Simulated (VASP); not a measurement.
# Al (Fm-3m) in VASP: elastic constants with PBEsol

Aim: the elastic constants of Al with PBEsol.

Program: VASP 6.6.1. These are calculated values, not measurements. Logs are shortened: lines on timing, memory, paths and dates and some standing lists are left out, and cuts for length are marked.

## 1. The cell of the first run

The structure is cubic, space group Fm-3m (No. 225). Conventional cell: a = 3.971 Å, b = 3.971 Å, c = 3.971 Å, α = 90.00°, β = 90.00°, γ = 90.00°. Within 3.7 Å of Al (site symmetry m-3m) lie 12 Al at 2.81 Å.

## 2. Elastic constants, PBEsol

The input, INCAR:

```
PREC = Accurate
ENCUT = 600
EDIFF = 1E-8
ISMEAR = -1
SIGMA = 0.15
LREAL = F
LASPH = T
NELM = 80
ALGO = Normal
ISIF = 3
LWAVE = F
LCHARG = T
GGA = PS
NBANDS = 8
IBRION = 6
NFREE = 2
POTIM = 0.015
NSW = 1
```

The input, KPOINTS:

```
regular mesh
0
Gamma
  20 20 20
```

The input, POSCAR:

```
Al
1.0
    0.0000000000      1.9855681691      1.9855681691
    1.9855681691      0.0000000000      1.9855681691
    1.9855681691      1.9855681691      0.0000000000
Al
1
Direct
    0.0000000000      0.0000000000      0.0000000000
```

Potentials or basis: VASP PAW PBE potentials, release 64 (Al).

Run with:

```bash
$ cat potpaw_PBE.64/Al/POTCAR > POTCAR
$ mpirun -np 1 vasp_std > vasp.out
```

OUTCAR:

```text
PREC = Accurate
   ENCUT = 600
   EDIFF = 1E-8
   ISMEAR = -1
   LREAL = F
   LASPH = T
   NELM = 80
   ISIF = 3
   GGA = PS
   IBRION = 6
   NFREE = 2
   POTIM = 0.015
   NSW = 1

 ion  position               nearest neighbor table
   1  0.000  0.000  0.000-

  LATTYP: Found a face centered cubic cell.
 ALAT       =     3.9711363382

  Lattice vectors:

 A1 = (   0.0000000000,   1.9855681691,   1.9855681691)
 A2 = (   1.9855681691,   0.0000000000,   1.9855681691)
 A3 = (   1.9855681691,   1.9855681691,   0.0000000000)

Analysis of symmetry for initial positions (statically):
=====================================================================
 Subroutine PRICEL returns:
 Original cell was already a primitive cell.

 Routine SETGRP: Setting up the symmetry group for a
 face centered cubic supercell.

 Subroutine GETGRP returns: Found 48 space group operations
 (whereof 48 operations were pure point group operations)
 out of a pool of 48 trial point group operations.

The static configuration has the point symmetry O_h .

Analysis of symmetry for dynamics (positions and initial velocities):
=====================================================================
 Subroutine PRICEL returns:
 Original cell was already a primitive cell.

 Routine SETGRP: Setting up the symmetry group for a
 face centered cubic supercell.

 Subroutine GETGRP returns: Found 48 space group operations
 (whereof 48 operations were pure point group operations)
 out of a pool of 48 trial point group operations.

The dynamic configuration has the point symmetry O_h .

 Subroutine INISYM returns: Found 48 space group operations
 (whereof 48 operations are pure point group operations),
 and found     1 'primitive' translations

----------------------------------------------------------------------------------------

                                     Primitive cell

  volume of cell :      15.6561

  direct lattice vectors                    reciprocal lattice vectors
     0.000000000  1.985568169  1.985568169    -0.251817091  0.251817091  0.251817091
     1.985568169  0.000000000  1.985568169     0.251817091 -0.251817091  0.251817091
     1.985568169  1.985568169  0.000000000     0.251817091  0.251817091 -0.251817091

  length of vectors
     2.808017434  2.808017434  2.808017434     0.436159996  0.436159996  0.436159996

  position of ions in fractional coordinates (direct lattice)
     0.000000000  0.000000000  0.000000000

  ion indices of the primitive-cell ions
   primitive index   ion index
                 1           1

----------------------------------------------------------------------------------------

 KPOINTS: regular mesh

Automatic generation of k-mesh.
 Grid dimensions read from file:
 generate k-points for:   20   20   20

 Generating k-lattice:

  Cartesian coordinates                     Fractional coordinates (reciprocal lattice)
    -0.012590855  0.012590855  0.012590855     0.050000000  0.000000000  0.000000000
     0.012590855 -0.012590855  0.012590855     0.000000000  0.050000000  0.000000000
[... 95 lines left out ...]

--------------------------------------- Ionic step        1  -------------------------------------------

 number of electron       3.0000000 magnetization

 Free energy of the ion-electron system (eV)
  ---------------------------------------------------
  ext. energy  EPLUGINS =         0.00000000
  ---------------------------------------------------
  free energy    TOTEN  =        -4.10178958 eV

  energy without entropy =       -4.07290196  energy(sigma->0) =       -4.08734577

------------------------ aborting loop because EDIFF is reached ----------------------------------------

  FORCE on cell =-STRESS in cart. coord.  units (eV):
  Direction    XX          YY          ZZ          XY          YZ          ZX
  --------------------------------------------------------------------------------------
  -------------------------------------------------------------------------------------
  Total        0.3007974      0.3007974      0.3007974      0.0000000      0.0000000      0.0000000
  in kB       30.7822401     30.7822401     30.7822401      0.0000000      0.0000000      0.0000000
  external PRESSURE =      30.7822401 kB  Pullay stress =       0.0000000 kB
[... 86 lines left out ...]
  FREE ENERGIE OF THE ION-ELECTRON SYSTEM (eV)
  ---------------------------------------------------
  free  energy   TOTEN  =        -4.0957858694 eV

  energy  without entropy=       -4.0675270787  energy(sigma->0) =       -4.08165647

[... ionic steps 4 to 12 ...]

--------------------------------------- Ionic step       13  -------------------------------------------

 number of electron       3.0000000 magnetization

------------------------ aborting loop because EDIFF is reached ----------------------------------------
[... 65 lines left out ...]
--------------------------------------- Ionic step       15  -------------------------------------------

 number of electron       3.0000000 magnetization

 Free energy of the ion-electron system (eV)
  ---------------------------------------------------
  ext. energy  EPLUGINS =         0.00000000
  ---------------------------------------------------
  free energy    TOTEN  =        -4.10178959 eV

  energy without entropy =       -4.07290196  energy(sigma->0) =       -4.08734578

 E-fermi :   8.5244     XC(G=0): -10.4498

 val. band max:        8.5179432815   @ k =  -0.3000   0.4500   0.1500
 cond. band min:       8.5382628162   @ k =  -0.3000   0.5000   0.2000
 fundamental gap:      0.0203195347
 Fermi energy:         8.5244295787

 k-point     1 :       0.0000    0.0000    0.0000
  band No.  band energies     occupation
      1      -2.9902      2.00000
      2      21.3951      0.00000
      3      21.3951      0.00000
      4      21.3951      0.00000
      5      23.2930      0.00000
      6      23.2930      0.00000
      7      23.2930      0.00000
      8      25.3784      0.00000
[... 243 lines left out ...]
 k-point    24 :      -0.3500    0.0500    0.0000
  band No.  band energies     occupation
      1       0.8023      2.00000
      2       7.9451      1.95882
      3      18.1427      0.00000
      4      20.7163      0.00000
      5      20.8802      0.00000
      6      22.2266      0.00000
      7      23.9484      0.00000
      8      26.6061      0.00000

 [... further k-points ...]

------------------------ aborting loop because EDIFF is reached ----------------------------------------

  FORCE on cell =-STRESS in cart. coord.  units (eV):
  Direction    XX          YY          ZZ          XY          YZ          ZX
  --------------------------------------------------------------------------------------
  -------------------------------------------------------------------------------------
  Total        0.3007986      0.3007986      0.3007986      0.0000000      0.0000000     -0.0000000
  in kB       30.7823637     30.7823637     30.7823637      0.0000000      0.0000000     -0.0000000
  external PRESSURE =      30.7823637 kB  Pullay stress =       0.0000000 kB
[... 16 lines left out ...]
  FREE ENERGIE OF THE ION-ELECTRON SYSTEM (eV)
  ---------------------------------------------------
  free  energy   TOTEN  =        -4.1017895870 eV

  energy  without entropy=       -4.0729019650  energy(sigma->0) =       -4.08734578

 INTERNAL STRAIN TENSORS FROM STRAINED CELLS
 ============================================

 INTERNAL STRAIN TENSOR FOR ION    1 for displacements in x,y,z  (eV/Angst):
          X           Y           Z          XY          YZ          ZX
  --------------------------------------------------------------------------------
  x     0.00000    -0.00000    -0.00000     0.00000    -0.00000     0.00000
  y     0.00000     0.00000    -0.00000    -0.00000     0.00000     0.00000
  z    -0.00000     0.00000     0.00000     0.00000     0.00000    -0.00000

 INTERNAL STRAIN TENSORS FROM DISPLACED ATOMS
 ============================================

 INTERNAL STRAIN TENSOR FOR ION    1 for displacements in x,y,z  (eV/Angst):
          X           Y           Z          XY          YZ          ZX
  --------------------------------------------------------------------------------
  x     0.00000     0.00000     0.00000     0.00000     0.00000     0.00000
  y     0.00000     0.00000     0.00000     0.00000     0.00000     0.00000
  z     0.00000     0.00000     0.00000     0.00000     0.00000     0.00000

 Eigenvectors and eigenvalues of the dynamical matrix
 ----------------------------------------------------

   1 f  =    0.000000 THz     0.000000 2PiTHz    0.000000 cm-1     0.000000 meV
             X         Y         Z           dx          dy          dz
      0.000000  0.000000  0.000000     0.707107    0.000000   -0.707107

   2 f  =    0.000000 THz     0.000000 2PiTHz    0.000000 cm-1     0.000000 meV
             X         Y         Z           dx          dy          dz
      0.000000  0.000000  0.000000     0.000000   -1.000000    0.000000

   3 f/i=    0.000000 THz     0.000000 2PiTHz    0.000000 cm-1     0.000000 meV
             X         Y         Z           dx          dy          dz
      0.000000  0.000000  0.000000     0.707107    0.000000    0.707107

--------------------------------------------------------------------------------------------------------

 ELASTIC MODULI CONTR FROM IONIC RELAXATION (kBar)
 Direction    XX          YY          ZZ          XY          YZ          ZX
 --------------------------------------------------------------------------------
 XX           0.0000      0.0000      0.0000      0.0000      0.0000      0.0000
 YY           0.0000      0.0000      0.0000      0.0000      0.0000      0.0000
 ZZ           0.0000      0.0000      0.0000      0.0000      0.0000      0.0000
 XY           0.0000      0.0000      0.0000      0.0000      0.0000      0.0000
 YZ           0.0000      0.0000      0.0000      0.0000      0.0000      0.0000
 ZX           0.0000      0.0000      0.0000      0.0000      0.0000      0.0000
 --------------------------------------------------------------------------------

 TOTAL ELASTIC MODULI (kBar)
 Direction    XX          YY          ZZ          XY          YZ          ZX
 --------------------------------------------------------------------------------
 XX        1302.1929    739.1066    739.1066      0.0000      0.0000      0.0000
 YY         739.1066   1302.1929    739.1066      0.0000     -0.0000      0.0000
 ZZ         739.1066    739.1066   1302.1929      0.0000     -0.0000      0.0000
 XY           0.0000      0.0000      0.0000    458.2124      0.0000     -0.0000
 YZ           0.0000     -0.0000     -0.0000      0.0000    458.2124     -0.0000
 ZX           0.0000      0.0000      0.0000     -0.0000     -0.0000    458.2124
 --------------------------------------------------------------------------------
```

Run time: 26 min. Hardware: 1 thread of Intel Xeon 8259CL, shared host; peak memory 0.56 GiB.

What came out:

```yaml
Elastic_constants_C11_C12_C44: 133, 77, 46 GPa
Voigt_bulk_modulus: 96 GPa
```

Elastic tensor in Voigt notation (GPa, in the Cartesian axes of the cell as first typed):
```
133  77  77   0   0   0
 77 133  77   0   0   0
 77  77 133   0   0   0
  0   0   0  46   0   0
  0   0   0   0  46   0
  0   0   0   0   0  46
```

Clamped-ion elastic tensor (GPa):
```
133  77  77   0   0   0
 77 133  77   0   0   0
 77  77 133   0   0   0
  0   0   0  46   0   0
  0   0   0   0  46   0
  0   0   0   0   0  46
```

Note on the elastic constants: the cell is under a pressure of 3.1 GPa, the mean of the first three numbers on OUTCAR's first "in kB" line. By convention, VASP's IBRION = 6 tables give the curvature of the energy in logarithmic strain, while the moduli and stability follow from the slopes of stress against strain. In a stressed cell the two differ by the pressure in the nine constants of the upper-left block (C11, C12, …, C33). So 3.1 GPa was added to those nine, and the others, such as C44, are unchanged. That makes C11 133 GPa in place of 130, and the Voigt bulk modulus 96 GPa in place of 93. The table in the OUTCAR excerpt is as VASP printed it.

Caveat: the cell is under stress, which shifts elastic constants; the PAW data sets were made with another functional, which shifts forces and pressure a little.
